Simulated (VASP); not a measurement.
# MoN2 (pbesol) (P6_3/mmc) in VASP: a series of runs

MoN2 (pbesol) is run at these levels: PBEsol; tasks: single point, relaxation of cell and atoms.

Program: VASP 6.6.1. These are calculated values, not measurements. Logs are shortened: lines on timing, memory, paths and dates and some standing lists are left out, and cuts for length are marked.

### Step 1. The cell of the first run

It takes space group P6_3/mmc (No. 194, hexagonal). Conventional cell: a = 3.013 Å, b = 3.013 Å, c = 6.987 Å, α = 90.00°, β = 90.00°, γ = 120.00°. Mo (site symmetry -6m2) has 8 N at 2.03 to 2.45 Å within 2.7 Å. Within 2.7 Å of N (site symmetry 3m) lie 4 Mo at 2.03 to 2.45 Å and 4 N at 2.08 to 2.24 Å.

### Step 2. Single point, PBEsol

The input, INCAR:

```
SYSTEM = MoN2
ALGO = Normal
EDIFF = 1E-6
ENCUT = 520
GGA = PS
ISIF = 2
ISMEAR = 0
LASPH = .TRUE.
LCHARG = .FALSE.
LREAL = .FALSE.
LWAVE = .FALSE.
NBANDS = 33
NELM = 100
PREC = Accurate
SIGMA = 0.1
```

The input, KPOINTS:

```
k-points
0
G
  15 15 6
  0 0 0
```

The input, POSCAR:

```
MoN2
1.0
    3.0129260760      0.0000000000      0.0000000000
   -1.5064630380      2.6092705216      0.0000000000
    0.0000000000      0.0000000000      6.9867886985
Mo N
2 4
Direct
    0.3333333333      0.6666666667      0.2500000000
    0.6666666667      0.3333333333      0.7500000000
    0.3333333333      0.6666666667      0.6008711125
    0.6666666667      0.3333333333      0.1008711125
    0.3333333333      0.6666666667      0.8991288875
    0.6666666667      0.3333333333      0.3991288875
```

Potentials or basis: VASP PAW PBE potentials, release 64 (Mo_sv, N).

Started as:

```console
$ cat potpaw_PBE.64/Mo_sv/POTCAR potpaw_PBE.64/N/POTCAR > POTCAR
$ mpirun -np 1 vasp_std > vasp.out
```

OUTCAR:

```text
SYSTEM = MoN2
   EDIFF = 1E-6
   ENCUT = 520
   GGA = PS
   ISIF = 2
   ISMEAR = 0
   LASPH = .TRUE.
   LREAL = .FALSE.
   NELM = 100
   PREC = Accurate

 ion  position               nearest neighbor table
   1  0.333  0.667  0.250-   4 2.03   6 2.03   4 2.03   6 2.03   4 2.03   6 2.03   5 2.45   3 2.45

   2  0.667  0.333  0.750-   3 2.03   5 2.03   3 2.03   5 2.03   3 2.03   5 2.03   4 2.45   6 2.45

   3  0.333  0.667  0.601-   2 2.03   2 2.03   2 2.03   1 2.45
   4  0.667  0.333  0.101-   1 2.03   1 2.03   1 2.03   2 2.45
   5  0.333  0.667  0.899-   2 2.03   2 2.03   2 2.03   1 2.45
   6  0.667  0.333  0.399-   1 2.03   1 2.03   1 2.03   2 2.45

  LATTYP: Found a hexagonal cell.
 ALAT       =     3.0129260760
 C/A-ratio  =     2.3189379767

  Lattice vectors:

 A1 = (   3.0129260760,   0.0000000000,   0.0000000000)
 A2 = (  -1.5064630380,   2.6092705216,   0.0000000000)
 A3 = (   0.0000000000,   0.0000000000,   6.9867886985)

Analysis of symmetry for initial positions (statically):
=====================================================================
 Subroutine PRICEL returns:
 Original cell was already a primitive cell.

 Routine SETGRP: Setting up the symmetry group for a
 hexagonal supercell.

 Subroutine GETGRP returns: Found 24 space group operations
 (whereof 12 operations were pure point group operations)
 out of a pool of 24 trial point group operations.

The static configuration has the point symmetry D_3d.
 The point group associated with its full space group is D_6h.

Analysis of symmetry for dynamics (positions and initial velocities):
=====================================================================
 Subroutine PRICEL returns:
 Original cell was already a primitive cell.

 Routine SETGRP: Setting up the symmetry group for a
 hexagonal supercell.

 Subroutine GETGRP returns: Found 24 space group operations
 (whereof 12 operations were pure point group operations)
 out of a pool of 24 trial point group operations.

The dynamic configuration has the point symmetry D_3d.
 The point group associated with its full space group is D_6h.

 Subroutine INISYM returns: Found 24 space group operations
 (whereof 12 operations are pure point group operations),
 and found     1 'primitive' translations

----------------------------------------------------------------------------------------

[... 96 lines left out ...]
   LSORBIT =      F    spin-orbit coupling
   LASPH  =      T    aspherical Exc in radial PAW
   ENCUT  =  520.0 eV  38.22 Ry    6.18 a.u.   5.60  5.60 12.99*2*pi/ulx,y,z
   NELM   =    100;   NELMIN=  2; NELMDL= -5     # of ELM steps
   EDIFF  = 0.1E-05   stopping-criterion for ELM
   LREAL  =      F    real-space projection
   EDIFFG = 0.1E-04   stopping-criterion for IOM
   NSW    =      0    number of steps for IOM
   IBRION =     -1    ionic relax: 0-MD 1-quasi-New 2-CG
   NFREE  =      0    steps in history (QN), initial steepest desc. (CG)
   ISIF   =      2    stress and relaxation
   ISYM   =      2    0-nonsym 1-usesym 2-fastsym
   POTIM  = 0.5000    time-step for ionic-motion
   TEBEG  =    0.0;   TEEND  =   0.0 temperature during run
   PSTRESS=    0.0 pullay stress
   NELECT =      48.0000    total number of electrons
   NUPDOWN=      -1.0000    fix difference up-down
   EMIN   =  10.00;   EMAX   =-10.00  energy-range for DOS
   EFERMI =   0.00;   METHOD = LEGACY
   ISMEAR =     0;   SIGMA  =   0.10  broadening in eV -4-tet -1-fermi 0-gaus
   EFERMI_NEDOS =   21; number of points for ismear=-14 and -15
   IALGO  =     38    algorithm
   IMIX   =      4    mixing-type and parameters
     AMIX     =   0.40;   BMIX     =  1.00
     AMIX_MAG =   1.60;   BMIX_MAG =  1.00
  volume/ion in A,a.u.               =       9.15        61.78
  Fermi-wavevector in a.u.,A,eV,Ry     =   1.565165  2.957733 33.330764  2.449742
  Thomas-Fermi vector in A             =   2.667682
   LORBIT       =      0    0 simple, 1 ext, 2 COOP (PROOUT), +10 PAW based schemes
   GGA     = PS    functional components
   LHFCALC =     F    Hartree Fock is set to
   AEXX    =    0.0000 exact exchange contribution
   IVDW    =     0    specifies the selected vdW correction
   LEPSILON=     F    determine dielectric tensor
   LRPA    =     F    only Hartree local field effects (RPA)
 non-spin polarized calculation
 Gauss-broadening in eV      SIGMA  =   0.10
  energy-cutoff  :      520.00
  volume of cell :       54.93
 maximum number of plane-waves:      1514
 NGX is ok and might be reduce to    24
   NGX = 11   NGY = 11   NGZ = 25

 number of electron      47.9999997 magnetization

 Free energy of the ion-electron system (eV)
  ---------------------------------------------------
  ext. energy  EPLUGINS =         0.00000000
  ---------------------------------------------------
  free energy    TOTEN  =       -56.30083738 eV

  energy without entropy =      -56.29463670  energy(sigma->0) =      -56.29773704

 E-fermi :  10.7646     XC(G=0): -13.4320

 val. band max:       10.7614951084   @ k =   0.3333   0.2667   0.0000
 cond. band min:      10.7732123930   @ k =   0.2000   0.1333   0.0000
 fundamental gap:      0.0117172846
 Fermi energy:        10.7645601597

 k-point     1 :       0.0000    0.0000    0.0000
  band No.  band energies     occupation
      1     -51.1968      2.00000
      2     -51.1925      2.00000
      3     -25.4152      2.00000
      4     -25.2977      2.00000
      5     -25.1203      2.00000
      6     -25.1203      2.00000
[... 853 lines left out ...]
     32      16.0002      0.00000
     33      16.7931      0.00000

 [... further k-points ...]
[... 5 lines left out ...]
  --------------------------------------------------------------------------------------
  -------------------------------------------------------------------------------------
  Total        7.2279337      7.2279337      7.1329642      0.0000000      0.0000000     -0.0000000
  in kB      210.8334666    210.8334666    208.0632761      0.0000000      0.0000000     -0.0000000
  external PRESSURE =     209.9100698 kB  Pullay stress =       0.0000000 kB

 VOLUME and BASIS-vectors are now :
 -----------------------------------------------------------------------------
  energy-cutoff  :      520.00
  volume of cell :       54.93
      direct lattice vectors                 reciprocal lattice vectors
     3.012926076  0.000000000  0.000000000     0.331903264  0.191624439  0.000000000
    -1.506463038  2.609270522  0.000000000     0.000000000  0.383248878  0.000000000
     0.000000000  0.000000000  6.986788698     0.000000000  0.000000000  0.143127271

 POSITION                                       TOTAL-FORCE (eV/Angst)
 -----------------------------------------------------------------------------------
     -0.00000      1.73951      1.74670        -0.000000     -0.000000     -0.000000
      1.50646      0.86976      5.24009         0.000000      0.000000     -0.000000
     -0.00000      1.73951      4.19816         0.000000     -0.000000     -0.037831
      1.50646      0.86976      0.70477        -0.000000     -0.000000     -0.037831
     -0.00000      1.73951      6.28202         0.000000      0.000000      0.037831
      1.50646      0.86976      2.78863        -0.000000      0.000000      0.037831
 -----------------------------------------------------------------------------------
    total drift:                               -0.000000      0.000000     -0.000000

  FREE ENERGIE OF THE ION-ELECTRON SYSTEM (eV)
  ---------------------------------------------------
  free  energy   TOTEN  =       -56.3008373849 eV

  energy  without entropy=      -56.2946366977  energy(sigma->0) =      -56.29773704
```

OSZICAR:

```text
N       E                     dE             d eps       ncg     rms          rms(c)
DAV:   1     0.455935709045E+03    0.45594E+03   -0.28960E+04  7200   0.152E+03
DAV:   2    -0.442423565564E+02   -0.50018E+03   -0.47153E+03  8364   0.447E+02
DAV:   3    -0.677605828039E+02   -0.23518E+02   -0.22748E+02  8702   0.961E+01
DAV:   4    -0.680817956704E+02   -0.32121E+00   -0.31969E+00  8223   0.108E+01
DAV:   5    -0.680866699822E+02   -0.48743E-02   -0.48668E-02  8501   0.115E+00    0.636E+01
DAV:   6    -0.635614803262E+02    0.45252E+01   -0.70492E+01  7714   0.574E+01    0.220E+01
DAV:   7    -0.575407944828E+02    0.60207E+01   -0.41165E+01  7472   0.435E+01    0.192E+01
DAV:   8    -0.563434152194E+02    0.11974E+01   -0.33264E+00  7749   0.139E+01    0.361E+00
DAV:   9    -0.563023626667E+02    0.41053E-01   -0.28058E-01  8992   0.310E+00    0.100E+00
DAV:  10    -0.563013776589E+02    0.98501E-03   -0.13490E-02  8135   0.750E-01    0.317E-01
DAV:  11    -0.563008536812E+02    0.52398E-03   -0.17154E-03  8300   0.326E-01    0.902E-02
DAV:  12    -0.563008418469E+02    0.11834E-04   -0.18877E-04  8360   0.103E-01    0.342E-02
DAV:  13    -0.563008384518E+02    0.33951E-05   -0.15382E-05  8386   0.260E-02    0.140E-02
DAV:  14    -0.563008373834E+02    0.10684E-05   -0.45554E-06  7246   0.127E-02    0.265E-03
DAV:  15    -0.563008373849E+02   -0.15307E-08   -0.15136E-07  4641   0.315E-03
   1 F= -.56300837E+02 E0= -.56297737E+02  d E =-.620069E-02
```

Wall time 1.8 min (1 thread of AMD EPYC 9R45 (Zen 5), shared host); peak memory 0.25 GiB.

What came out:

```
Free energy            : -56.3008 eV
Pressure               : 21.0 GPa
Largest force          : 0.038 eV/Å
Band gap on the k mesh : zero (band 24 reaches 11.88 eV, above the bottom of band 25 at 10.22 eV)
```

Forces in eV/Å, atoms in the order of the input:
```
Mo   0.000  0.000  0.000
Mo   0.000  0.000  0.000
N    0.000  0.000 -0.038
N    0.000  0.000 -0.038
N    0.000  0.000  0.038
N    0.000  0.000  0.038
```

Caveat: the PAW data sets were made with another functional, which shifts forces and pressure a little.

### Step 3. Relaxation of cell and atoms, PBEsol, target pressure 20.4 GPa, at which the enthalpy is minimised

This run uses another cell than the first one, of 9.22 Å³/atom, 1.007 times its volume.

The input, INCAR:

```
ALGO = Normal
EDIFF = 1E-6
EDIFFG = -0.002
ENCUT = 600
GGA = PS
IBRION = 2
ISIF = 3
ISMEAR = 0
LASPH = True
LCHARG = False
LREAL = False
LWAVE = False
NELM = 100
NSW = 100
PREC = Accurate
PSTRESS = 204.0
SIGMA = 0.1
```

The input, KPOINTS:

```
k-points
0
Gamma
  15 15 6
```

The input, POSCAR:

```
MoN2
1.0
    2.9689677078      0.0000000000      0.0000000000
   -1.4844838539      2.5712014580      0.0000000000
    0.0000000000      0.0000000000      7.2448857490
Mo N
2 4
Direct
    0.3333333333      0.6666666667      0.2500000000
    0.6666666667      0.3333333333      0.7500000000
    0.3333333333      0.6666666667      0.6026776843
    0.6666666667      0.3333333333      0.1026776843
    0.3333333333      0.6666666667      0.8973223157
    0.6666666667      0.3333333333      0.3973223157
```

Potentials or basis: VASP PAW PBE potentials, release 64 (Mo_sv, N).

Started as:

```console
$ cat potpaw_PBE.64/Mo_sv/POTCAR potpaw_PBE.64/N/POTCAR > POTCAR
$ mpirun -np 1 vasp_std > vasp.out
```

Run time: 14 min. Hardware: 1 thread of AMD EPYC 9R45 (Zen 5), shared host; peak memory 0.27 GiB.

It converged, with:

- Free energy: -56.3105 eV
- Relaxed volume: 9.16 Å³/atom
- Relaxed cell: a = 3.016 Å, b = 3.016 Å, c = 6.976 Å, α = 90.00°, β = 90.00°, γ = 120.00°
- Space group after relaxing (to 0.05 Å): P6_3/mmc (No. 194)
- Energy change on relaxing (the enthalpy is what falls): -0.1 meV/atom
- Ionic steps: 18
- Pressure after relaxing: 20.4 GPa
- Band gap on the k mesh: zero (band 24 reaches 11.91 eV, above the bottom of band 25 at 10.22 eV)

Step by step:
```tsv
step	energy change (eV)	largest force (eV/Å)	pressure (GPa)	volume (Å³)
1	0.0000	0.0318	21.06	55.31
2	-0.0630	0.0683	18.67	55.60
3	-0.0916	0.1369	17.20	55.79
4	-0.0078	0.3095	21.59	55.06
5	-0.0204	0.2869	20.99	55.15
6	-0.0087	0.1057	20.57	55.01
7	0.0006	0.0092	20.37	54.93
8	0.0000	0.0151	20.37	54.93
9	0.0001	0.0080	20.42	54.93
10	0.0004	0.0018	20.47	54.93
11	0.0004	0.0009	20.45	54.93
12	0.0002	0.0044	20.43	54.93
13	0.0003	0.0032	20.44	54.93
14	0.0003	0.0020	20.45	54.93
15	0.0003	0.0021	20.46	54.93
16	0.0003	0.0027	20.44	54.93
17	-0.0013	0.0024	20.35	54.94
18	-0.0004	0.0002	20.40	54.94
```

Final structure:
```
Mo N
1.0
     3.01561    0.00000    0.00000
    -1.50781    2.61160    0.00000
     0.00000    0.00000    6.97551
Mo N
2 4
Direct
  0.33333 0.66667 0.25000
  0.66667 0.33333 0.75000
  0.33333 0.66667 0.60059
  0.66667 0.33333 0.10059
  0.33333 0.66667 0.89941
  0.66667 0.33333 0.39941
```

Levels at points of the mesh, in eV from the Fermi level:
| k point | band 20 | band 21 | band 22 | band 23 | band 24 | band 25 | band 26 | band 27 | band 28 |
| --- | --- | --- | --- | --- | --- | --- | --- | --- | --- |
| (0.00, 0.00, 0.00) | -2.72 | -2.72 | -2.24 | -1.35 | -0.33 | 1.93 | 2.24 | 2.24 | 2.62 |
| (0.00, 0.00, 0.50) | -3.66 | -3.66 | -3.66 | 0.51 | 0.51 | 1.99 | 1.99 | 2.78 | 2.78 |

Caveat: the cell is relaxed towards a set pressure, so the enthalpy falls and the energy may rise; the PAW data sets were made with another functional, which shifts forces and pressure a little.

### Step 4. Single point, PBEsol

This run uses another cell than the first one, of 10.87 Å³/atom, 1.188 times its volume.

The input, INCAR:

```
SYSTEM = MoN2
PREC = Accurate
ENCUT = 520
EDIFF = 1E-6
ISMEAR = 0
SIGMA = 0.1
LREAL = .False.
LASPH = .True.
NELM = 100
ALGO = Normal
ISIF = 2
LWAVE = .False.
LCHARG = .True.
GGA = PS
LELF = .True.
LVHAR = .True.
NBANDS = 33
```

The input, KPOINTS:

```
Automatic mesh
0
Gamma
  9 9 2
  0 0 0
```

The input, POSCAR:

```
MoN2
1.0
    2.7570000000      0.0000000000      0.0000000000
   -1.3785000000      2.3876320400      0.0000000000
    0.0000000000      0.0000000000      9.9100000000
Mo N
2 4
Direct
    0.3333333300      0.6666666700      0.2500000000
    0.6666666700      0.3333333300      0.7500000000
    0.3333333300      0.6666666700      0.6210000000
    0.6666666700      0.3333333300      0.1210000000
    0.3333333300      0.6666666700      0.8790000000
    0.6666666700      0.3333333300      0.3790000000
```

Started as:

```console
$ cat potpaw_PBE.64/Mo_sv/POTCAR potpaw_PBE.64/N/POTCAR > POTCAR
$ mpirun -np 1 vasp_std > vasp.out
```

Run time: 42 s. Hardware: 1 thread of AMD EPYC 9R45 (Zen 5), shared host; peak memory 0.19 GiB.

Results (log left out):

```
Free energy            : -54.2194 eV
Pressure               : 10.3 GPa
Largest force          : 1.811 eV/Å
Band gap on the k mesh : zero (band 24 reaches 7.49 eV, above the bottom of band 25 at 6.32 eV)
```

Forces in eV/Å, atoms in the order of the input:
```
Mo   0.000  0.000  0.000
Mo   0.000  0.000  0.000
N    0.000  0.000  1.811
N    0.000  0.000  1.811
N    0.000  0.000 -1.811
N    0.000  0.000 -1.811
```

Stress tensor (GPa, compression positive):
```
 28.80   0.00   0.00
  0.00  28.80   0.00
  0.00   0.00 -26.69
```

Levels at points of the mesh, in eV from the Fermi level:
```tsv
k point	band 20	band 21	band 22	band 23	band 24	band 25	band 26	band 27	band 28	band 29
(0.00, 0.00, 0.00)	-1.34	-1.34	-1.24	-1.24	0.90	1.13	2.57	4.30	4.30	4.48
(0.00, 0.00, 0.50)	-1.29	-1.29	-1.29	-0.72	-0.72	2.20	2.20	4.39	4.39	4.39
```

Caveat: the PAW data sets were made with another functional, which shifts forces and pressure a little.

### Step 5. The runs side by side

| task | cell | k mesh | cutoff (eV) | gap on the mesh (eV) | pressure (GPa) | largest force (eV/Å) |
| --- | --- | --- | --- | --- | --- | --- |
| single point | a = 3.013, b = 3.013, c = 6.987 Å, angles 90.0, 90.0, 120.0°, 6 atoms | 15 × 15 × 6 | 520 | none | 21.0 | 0.04 |
| relaxation of cell and atoms | relaxed to 20.4 GPa from a = 2.969, b = 2.969, c = 7.245 Å, angles 90.0, 90.0, 120.0°, 6 atoms | 15 × 15 × 6 | 600 | none | 20.4 | - |
| single point | a = 2.757, b = 2.757, c = 9.910 Å, angles 90.0, 90.0, 120.0°, 6 atoms | 9 × 9 × 2 | 520 | none | 10.3 | 1.81 |

Alike in all rows: level PBEsol; potentials or basis VASP PAW PBE potentials, release 64 (Mo_sv, N); no spin polarisation; smearing gaussian 0.1 eV.

Caveats: the PAW data sets were made with another functional, which shifts forces and pressure a little; the cell is relaxed towards a set pressure, so the enthalpy falls and the energy may rise (some runs).

Total energies depend on the potentials used, so only differences within one code and one set of settings carry meaning.
